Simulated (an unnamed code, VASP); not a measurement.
**AlCo: VASP beside the unnamed code**

The input INCAR:

```
SYSTEM = AlCo
PREC = Accurate
ENCUT = 520
EDIFF = 1E-6
ISMEAR = 0
SIGMA = 0.1
LREAL = .FALSE.
LASPH = .TRUE.
NELM = 120
ALGO = Normal
ISIF = 2
LWAVE = .FALSE.
LCHARG = .FALSE.
LDIPOL = .TRUE.
IDIPOL = 3
DIPOL = 0.5 0.5 0.500
GGA = PS
NBANDS = 55
GGA_COMPAT = .FALSE.
NELMDL = -8
```

KPOINTS

```
regular mesh
0
G
  9 9 1
  0 0 0
```

The input POSCAR:

```
AlCo
1.0
    3.9917387472      0.0000000000      0.0000000000
   -1.9958693736      3.4569471603      0.0000000000
    0.0000000000      0.0000000000     25.5925333769
Co Al
7 7
Direct
    0.3333333333      0.6666666667      0.2930542236
    0.0000000000      0.0000000000      0.3567298471
    0.6666666667      0.3333333333      0.4204054706
    0.3333333333      0.6666666667      0.4840810941
    0.0000000000      0.0000000000      0.5477567176
    0.6666666667      0.3333333333      0.6114323411
    0.3333333333      0.6666666667      0.6751079646
    0.6666666667      0.3333333333      0.3248920354
    0.3333333333      0.6666666667      0.3885676589
    0.0000000000      0.0000000000      0.4522432824
    0.6666666667      0.3333333333      0.5159189059
    0.3333333333      0.6666666667      0.5795945294
    0.0000000000      0.0000000000      0.6432701529
    0.6666666667      0.3333333333      0.7069457764
```

Input for the unnamed code:

```yaml
crystal:
  lattice:
    - [3.9917387472, 0.0, 0.0]
    - [-1.9958693736, 3.4569471603, 0.0]
    - [0.0, 0.0, 25.5925333769]
  atoms:
    - { symbol: Co, position: [0.3333333333, 0.6666666667, 0.2930542236] }
    - { symbol: Al, position: [0.6666666667, 0.3333333333, 0.3248920354] }
    - { symbol: Co, position: [0.0, 0.0, 0.3567298471] }
    - { symbol: Al, position: [0.3333333333, 0.6666666667, 0.3885676589] }
    - { symbol: Co, position: [0.6666666667, 0.3333333333, 0.4204054706] }
    - { symbol: Al, position: [0.0, 0.0, 0.4522432824] }
    - { symbol: Co, position: [0.3333333333, 0.6666666667, 0.4840810941] }
    - { symbol: Al, position: [0.6666666667, 0.3333333333, 0.5159189059] }
    - { symbol: Co, position: [0.0, 0.0, 0.5477567176] }
    - { symbol: Al, position: [0.3333333333, 0.6666666667, 0.5795945294] }
    - { symbol: Co, position: [0.6666666667, 0.3333333333, 0.6114323411] }
    - { symbol: Al, position: [0.0, 0.0, 0.6432701529] }
    - { symbol: Co, position: [0.3333333333, 0.6666666667, 0.6751079646] }
    - { symbol: Al, position: [0.6666666667, 0.3333333333, 0.7069457764] }
  periodic: [true, true, false]
basis:
  ecutwfc: 420
kpoints:
  mp_grid: { grid: [9, 9, 1] }
hamiltonian:
  xc: pbesol
scf:
  occupations: { method: gaussian, width: 0.1 }
output:
  forces: true
  stress: true
  eigenvalues: true
```

Alike in both runs: task single point; functional PBEsol; k mesh 9 × 9 × 1; occupations gaussian, width 0.1 eV; no spin polarisation.

|  | VASP | unnamed code |
| --- | --- | --- |
| version | VASP 6.6.1 | unnamed code |
| potentials or method | VASP PAW PBE potentials, release 64 (Co, Al) | scalar-relativistic, plane waves, PAW |
| plane-wave cutoff (eV) | 520 | 420 |
| valence electrons in the cell | 84 | 140 |

The unnamed code gave:

| Item | Value |
| --- | --- |
| gap on the k mesh at the Fermi level (eV) | none |
| rms of the force components (eV/Å) | 0.303 |

**Question.** Which values does VASP return?

**Answer.** gap on the k mesh at the Fermi level (eV): none; rms of the force components (eV/Å): 0.297.

VASP's potentials were made for PBE, not for PBEsol. A gap of «none» marks a metal or a gap that the smearing closes. VASP's potentials hold 84 valence electrons a cell and the unnamed code's 140, so a difference there can come from the potentials and not from the codes. The unnamed code's warnings: slab cell height set.

Run times:

- unnamed code: 52 s of wall time on 2 threads of an Arm Neoverse V2, started by `dft run input.yaml --threads 2 --pin off --max-ram 5120MiB --backend cpu --events-out ev --progress --plain --runs-dir out`.

Each run was timed once on a shared host, so it is rough. A run may also have computed things that aren't shown. The unnamed code was a development build.
